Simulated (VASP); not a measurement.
# Mo in VASP: single point with PBE+D3(BJ)

Aim: the single point of Mo with PBE+D3(BJ).

Program: VASP 6.6.1. These are calculated values, not measurements. Logs are shortened: lines on timing, memory, paths and dates and some standing lists are left out, and cuts for length are marked.

**1. The cell of the first run**

The cell holds a slab with vacuum, 27 atoms: a = 8.133 Å, b = 8.133 Å, c = 20.427 Å, α = 90.00°, β = 90.00°, γ = 109.47°.

**2. Single point, PBE+D3(BJ)**

INCAR

```
  PREC = Accurate
  ENCUT = 520
  EDIFF = 1E-6
  ISMEAR = 0
  SIGMA = 0.1
  LREAL = Auto
  LASPH = True
  NELM = 80
  ALGO = Fast
  ISIF = 2
  LWAVE = False
  LCHARG = False
  LDIPOL = True
  IDIPOL = 3
  DIPOL = 0.5 0.5 0.497
  GGA = PE
  IVDW = 12
  NBANDS = 208
  KPAR = 2
  NCORE = 2
```

KPOINTS

```
Automatic mesh
0
Gamma
  3 3 1
```

POSCAR

```
Mo
1.0
    8.1325419215      0.0000000000      0.0000000000
   -2.7108473072      7.6674340546      0.0000000000
    0.0000000000      0.0000000000     20.4267951154
Mo
27
Direct
    0.1666666667      0.1666666667      0.3916424459
    0.1666666667      0.5000000000      0.3916424459
    0.1666666667      0.8333333333      0.3916424459
    0.5000000000      0.1666666667      0.3916424459
    0.5000000000      0.5000000000      0.3916424459
    0.5000000000      0.8333333333      0.3916424459
    0.8333333333      0.1666666667      0.3916424459
    0.8333333333      0.5000000000      0.3916424459
    0.8333333333      0.8333333333      0.3916424459
    0.3333333333      0.3333333333      0.4968377123
    0.3333333333      0.6666666667      0.4968377123
    0.3333333333      0.0000000000      0.4968377123
    0.6666666667      0.3333333333      0.4968377123
    0.6666666667      0.6666666667      0.4968377123
    0.6666666667      0.0000000000      0.4968377123
    0.0000000000      0.3333333333      0.4968377123
    0.0000000000      0.6666666667      0.4968377123
    0.0000000000      0.0000000000      0.4968377123
    0.5000000000      0.5000000000      0.6020273348
    0.5000000000      0.8333333333      0.6020273348
    0.5000000000      0.1666666667      0.6020273348
    0.8333333333      0.5000000000      0.6020273348
    0.8333333333      0.8333333333      0.6020273348
    0.8333333333      0.1666666667      0.6020273348
    0.1666666667      0.5000000000      0.6020273348
    0.1666666667      0.8333333333      0.6020273348
    0.1666666667      0.1666666667      0.6020273348
```

Potentials or basis: VASP PAW PBE potentials, release 64 (Mo_sv).

The run is started by

```console
$ cat potpaw_PBE.64/Mo_sv/POTCAR > POTCAR
$ mpirun -np 4 vasp_std > vasp.out
```

OUTCAR:

```text
PREC = Accurate
   ENCUT = 520
   EDIFF = 1E-6
   ISMEAR = 0
   LREAL = Auto
   LASPH = True
   NELM = 80
   ISIF = 2
   GGA = PE
   IVDW = 12
 IVDW          = 12

 ion  position               nearest neighbor table
   1  0.167  0.167  0.392-  10 2.66  18 2.66   2 2.71   4 2.71   3 2.71   7 2.71  16 3.08  12 3.08
                             5 3.13   9 3.13
   2  0.167  0.500  0.392-  11 2.66  16 2.66   1 2.71   3 2.71   5 2.71   8 2.71  10 3.08  17 3.08
                             6 3.13   7 3.13
   3  0.167  0.833  0.392-  12 2.66  17 2.66   2 2.71   6 2.71   1 2.71   9 2.71  11 3.08  18 3.08
                             8 3.13   4 3.13
   4  0.500  0.167  0.392-  13 2.66  12 2.66   5 2.71   1 2.71   7 2.71   6 2.71  10 3.08  15 3.08
                             8 3.13   3 3.13
   5  0.500  0.500  0.392-  10 2.66  14 2.66   4 2.71   6 2.71   2 2.71   8 2.71  13 3.08  11 3.08
                             1 3.13   9 3.13
   6  0.500  0.833  0.392-  11 2.66  15 2.66   5 2.71   3 2.71   9 2.71   4 2.71  14 3.08  12 3.08
                             2 3.13   7 3.13
   7  0.833  0.167  0.392-  15 2.66  16 2.66   8 2.71   4 2.71   9 2.71   1 2.71  13 3.08  18 3.08
                             2 3.13   6 3.13
   8  0.833  0.500  0.392-  13 2.66  17 2.66   7 2.71   9 2.71   5 2.71   2 2.71  14 3.08  16 3.08
                             4 3.13   3 3.13
   9  0.833  0.833  0.392-  14 2.66  18 2.66   8 2.71   6 2.71   7 2.71   3 2.71  17 3.08  15 3.08
[... 45 lines left out ...]
 A1 = (   8.1325419215,   0.0000000000,   0.0000000000)
 A2 = (  -2.7108473072,   7.6674340546,   0.0000000000)
 A3 = (   0.0000000000,   0.0000000000,  20.4267951154)

Analysis of symmetry for initial positions (statically):
=====================================================================
 Subroutine PRICEL returns following result:

  LATTYP: Found a base centered orthorhombic cell.
 ALAT       =     3.1302168447
 B/A-ratio  =     1.4142135624
 C/A-ratio  =     6.5256805291

  Lattice vectors:

 A1 = (   2.7108473069,   0.0000000000,   0.0000000000)
 A2 = (  -0.9036157690,   2.5558113513,   0.0000000000)
 A3 = (   0.0000000000,   0.0000000000,  20.4267951154)

   9 primitive cells build up your supercell.

 Routine SETGRP: Setting up the symmetry group for a
 base centered orthorhombic supercell.

 Subroutine GETGRP returns: Found  8 space group operations
 (whereof  4 operations were pure point group operations)
 out of a pool of  8 trial point group operations.

The static configuration has the point symmetry C_2v.
 The point group associated with its full space group is D_2h.

Analysis of symmetry for dynamics (positions and initial velocities):
=====================================================================
 Subroutine PRICEL returns following result:

  LATTYP: Found a base centered orthorhombic cell.
 ALAT       =     3.1302168447
 B/A-ratio  =     1.4142135624
 C/A-ratio  =     6.5256805291

  Lattice vectors:

 A1 = (   2.7108473069,   0.0000000000,   0.0000000000)
 A2 = (  -0.9036157690,   2.5558113513,   0.0000000000)
 A3 = (   0.0000000000,   0.0000000000,  20.4267951154)

   9 primitive cells build up your supercell.

 Routine SETGRP: Setting up the symmetry group for a
 base centered orthorhombic supercell.

 Subroutine GETGRP returns: Found  8 space group operations
 (whereof  4 operations were pure point group operations)
 out of a pool of  8 trial point group operations.

The dynamic configuration has the point symmetry C_2v.
 The point group associated with its full space group is D_2h.

 Subroutine INISYM returns: Found  8 space group operations
 (whereof  4 operations are pure point group operations),
 and found     9 'primitive' translations

----------------------------------------------------------------------------------------

                                     Primitive cell

  volume of cell :     141.5253

  direct lattice vectors                    reciprocal lattice vectors
     2.710847307  0.000000000  0.000000000     0.368888354  0.130421728  0.000000000
    -0.903615769  2.555811351  0.000000000     0.000000000  0.391265185  0.000000000
     0.000000000  0.000000000 20.426795115     0.000000000  0.000000000  0.048955306

  length of vectors
     2.710847307  2.710847307 20.426795115     0.391265185  0.391265185  0.048955306

  position of ions in fractional coordinates (direct lattice)
     0.500000000  0.500000000  0.391642446
     1.000000000  1.000000000  0.496837712
     0.500000000  0.500000000  0.602027335

  ion indices of the primitive-cell ions
   primitive index   ion index
                 1           1
                 2          10
                 3          27

----------------------------------------------------------------------------------------

 KPOINTS: Automatic mesh

Automatic generation of k-mesh.
 Grid dimensions read from file:
 generate k-points for:    3    3    1

 Generating k-lattice:

  Cartesian coordinates                     Fractional coordinates (reciprocal lattice)
     0.040987595  0.014491303  0.000000000     0.333333333  0.000000000  0.000000000
     0.000000000  0.043473909  0.000000000     0.000000000  0.333333333  0.000000000
     0.000000000  0.000000000  0.048955306     0.000000000  0.000000000  1.000000000

  Length of vectors
     0.043473909  0.043473909  0.048955306

  Shift w.r.t. Gamma in fractional coordinates (k-lattice)
     0.000000000  0.000000000  0.000000000

 Subroutine IBZKPT returns following result:
 ===========================================

 Found      4 irreducible k-points:

 Following reciprocal coordinates:
            Coordinates               Weight
  0.000000  0.000000  0.000000      1.000000
  0.333333 -0.000000  0.000000      4.000000
  0.333333  0.333333  0.000000      2.000000
 -0.333333  0.333333  0.000000      2.000000
   k-points           NKPTS =      4   k-points in BZ     NKDIM =      4   number of bands    NBANDS=    208
   number of dos      NEDOS =    301   number of ions     NIONS =     27
   total plane-waves  NPLWV = 576000
   dimension x,y,z NGX =    60 NGY =   60 NGZ =  160
   dimension x,y,z NGXF=   120 NGYF=  120 NGZF=  320
   ions per type =              27
   NGX,Y,Z   is equivalent  to a cutoff of  12.27, 12.27, 13.02 a.u.
   NGXF,Y,Z  is equivalent  to a cutoff of  24.53, 24.53, 26.04 a.u.
 SYSTEM =  unknown system
   PREC   = accura    normal or accurate (medium, high low for compatibility)
   ISTART =      0    job   : 0-new  1-cont  2-samecut
   ICHARG =      2    charge: 1-file 2-atom 10-const
   ISPIN  =      1    spin polarized calculation?
   LNONCOLLINEAR =      F non collinear calculations
   LSORBIT =      F    spin-orbit coupling
   LASPH  =      T    aspherical Exc in radial PAW
   ENCUT  =  520.0 eV  38.22 Ry    6.18 a.u.  15.12 15.12 37.98*2*pi/ulx,y,z
   NELM   =     80;   NELMIN=  2; NELMDL= -5     # of ELM steps
   EDIFF  = 0.1E-05   stopping-criterion for ELM
   LREAL  =      T    real-space projection
   EDIFFG = 0.1E-04   stopping-criterion for IOM
   NSW    =      0    number of steps for IOM
   IBRION =     -1    ionic relax: 0-MD 1-quasi-New 2-CG
   NFREE  =      0    steps in history (QN), initial steepest desc. (CG)
   ISIF   =      2    stress and relaxation
   ISYM   =      2    0-nonsym 1-usesym 2-fastsym
   POTIM  = 0.5000    time-step for ionic-motion
   TEBEG  =    0.0;   TEEND  =   0.0 temperature during run
   PSTRESS=    0.0 pullay stress
   NELECT =     378.0000    total number of electrons
   NUPDOWN=      -1.0000    fix difference up-down
   EMIN   =  10.00;   EMAX   =-10.00  energy-range for DOS
   EFERMI =   0.00;   METHOD = LEGACY
   ISMEAR =     0;   SIGMA  =   0.10  broadening in eV -4-tet -1-fermi 0-gaus
   EFERMI_NEDOS =   21; number of points for ismear=-14 and -15
   IALGO  =     68    algorithm
   IMIX   =      4    mixing-type and parameters
     AMIX     =   0.40;   BMIX     =  1.00
     AMIX_MAG =   1.60;   BMIX_MAG =  1.00
  volume/ion in A,a.u.               =      47.18       318.35
  Fermi-wavevector in a.u.,A,eV,Ry     =   1.091976  2.063536 16.223755  1.192412
  Thomas-Fermi vector in A             =   2.228233
   LORBIT       =      0    0 simple, 1 ext, 2 COOP (PROOUT), +10 PAW based schemes
   GGA     = PE    functional components
   LHFCALC =     F    Hartree Fock is set to
   AEXX    =    0.0000 exact exchange contribution
   IVDW    =    12    specifies the selected vdW correction
   LEPSILON=     F    determine dielectric tensor
   LRPA    =     F    only Hartree local field effects (RPA)
 non-spin polarized calculation
 RMM-DIIS sequential band-by-band and
 Gauss-broadening in eV      SIGMA  =   0.10
  energy-cutoff  :      520.00
  volume of cell :     1273.73
 maximum number of plane-waves:     34337
   NGX = 31   NGY = 31   NGZ = 75

 dipolmoment           0.000000      0.000000      0.000000 electrons x Angstroem

 number of electron     377.9999959 magnetization

 dipolmoment           0.000000      0.000000     -0.005974 electrons x Angstroem

 Free energy of the ion-electron system (eV)
  ---------------------------------------------------
  ext. energy  EPLUGINS =         0.00000000
  ---------------------------------------------------
  free energy    TOTEN  =      -272.72665654 eV

  energy without entropy =     -272.57630963  energy(sigma->0) =     -272.65148309

 E-fermi :   1.1159     XC(G=0):  -5.3962

 val. band max:        1.0951708958   @ k =   0.3333   0.3333   0.0000
 cond. band min:       1.2056302984   @ k =  -0.3333   0.3333   0.0000
 fundamental gap:      0.1104594027
 Fermi energy:         1.1158693560

 k-point     1 :       0.0000    0.0000    0.0000
  band No.  band energies     occupation
      1     -60.1543      2.00000
      2     -60.0120      2.00000
      3     -60.0120      2.00000
      4     -60.0120      2.00000
      5     -60.0120      2.00000
      6     -59.9545      2.00000
[... 805 lines left out ...]
    200       1.4926      0.00000
    201       1.6919      0.00000
 [bands above 201 left out]

------------------------ aborting loop because EDIFF is reached ----------------------------------------

 vacuum level on the upper side and lower side of the slab       (xc-potential included)        -0.068        -0.050

 Edisp (eV)  -12.93303

 E8    (eV) :    -6.3855

  FORCE on cell =-STRESS in cart. coord.  units (eV):
  Direction    XX          YY          ZZ          XY          YZ          ZX
  --------------------------------------------------------------------------------------
  -------------------------------------------------------------------------------------
  Total     -22.03488   -19.99527     0.71853     2.88443     0.00000     0.00000
  in kB     -27.71690   -25.15135     0.90382     3.62823     0.00000     0.00000
  external pressure =      -17.32 kB  Pullay stress =        0.00 kB

 VOLUME and BASIS-vectors are now :
 -----------------------------------------------------------------------------
  energy-cutoff  :      520.00
  volume of cell :     1273.73
      direct lattice vectors                 reciprocal lattice vectors
     8.132541921  0.000000000  0.000000000     0.122962785  0.043473909  0.000000000
    -2.710847307  7.667434055  0.000000000     0.000000000  0.130421728  0.000000000
     0.000000000  0.000000000 20.426795115     0.000000000  0.000000000  0.048955306

 POSITION                                       TOTAL-FORCE (eV/Angst)
 -----------------------------------------------------------------------------------
      0.90362      1.27791      8.00000        -0.000000     -0.000000     -0.028337
      0.00000      3.83372      8.00000         0.000000     -0.000000     -0.028337
     -0.90362      6.38953      8.00000         0.000000     -0.000000     -0.028337
      3.61446      1.27791      8.00000        -0.000000     -0.000000     -0.028337
      2.71085      3.83372      8.00000        -0.000000     -0.000000     -0.028337
      1.80723      6.38953      8.00000        -0.000000     -0.000000     -0.028337
[... 19 lines left out ...]
     -0.90362      6.38953     12.29749        -0.000000     -0.000000      0.028337
      0.90362      1.27791     12.29749        -0.000000      0.000000      0.028337
 -----------------------------------------------------------------------------------
    total drift:                               -0.000000     -0.000000     -1.870860

  FREE ENERGIE OF THE ION-ELECTRON SYSTEM (eV)
  ---------------------------------------------------
  free  energy   TOTEN  =      -285.6596829144 eV

  energy  without entropy=     -285.5093360029  energy(sigma->0) =     -285.58450946

 vacuum level on the upper side and lower side of the slab         5.733         5.750
```

Run time: 19 min. Hardware: 4 MPI ranks of Oxide Virtual Turin-like, shared host; peak memory 0.83 GiB.

Results:

```
Free energy                : -285.6597 eV
Largest force              : 0.028 eV/Å
Band gap on the k mesh     : zero (bands 189 and 190 overlap by 0.25 eV)
Dispersion energy per atom : -0.479 eV
```

Forces on the atoms (eV/Å):
```
Mo   0.000  0.000 -0.028
Mo   0.000  0.000 -0.028
Mo   0.000  0.000 -0.028
Mo   0.000  0.000 -0.028
Mo   0.000  0.000 -0.028
Mo   0.000  0.000 -0.028
Mo   0.000  0.000 -0.028
Mo   0.000  0.000 -0.028
Mo   0.000  0.000 -0.028
Mo   0.000  0.000  0.000
Mo   0.000  0.000  0.000
Mo   0.000  0.000  0.000
Mo   0.000  0.000  0.000
Mo   0.000  0.000  0.000
Mo   0.000  0.000  0.000
Mo   0.000  0.000  0.000
Mo   0.000  0.000  0.000
Mo   0.000  0.000  0.000
Mo   0.000  0.000  0.028
Mo   0.000  0.000  0.028
Mo   0.000  0.000  0.028
Mo   0.000  0.000  0.028
Mo   0.000  0.000  0.028
Mo   0.000  0.000  0.028
Mo   0.000  0.000  0.028
Mo   0.000  0.000  0.028
Mo   0.000  0.000  0.028
```

Levels at points of the mesh, in eV from the Fermi level:
| k point | band 188 | band 189 | band 190 | band 191 | band 192 | band 193 |
| --- | --- | --- | --- | --- | --- | --- |
| (0.00, 0.00, 0.00) | -0.06 | -0.05 | -0.05 | 0.46 | 0.46 | 0.51 |

The gap in the log of VASP goes by the Fermi energy; the results here count the filled bands.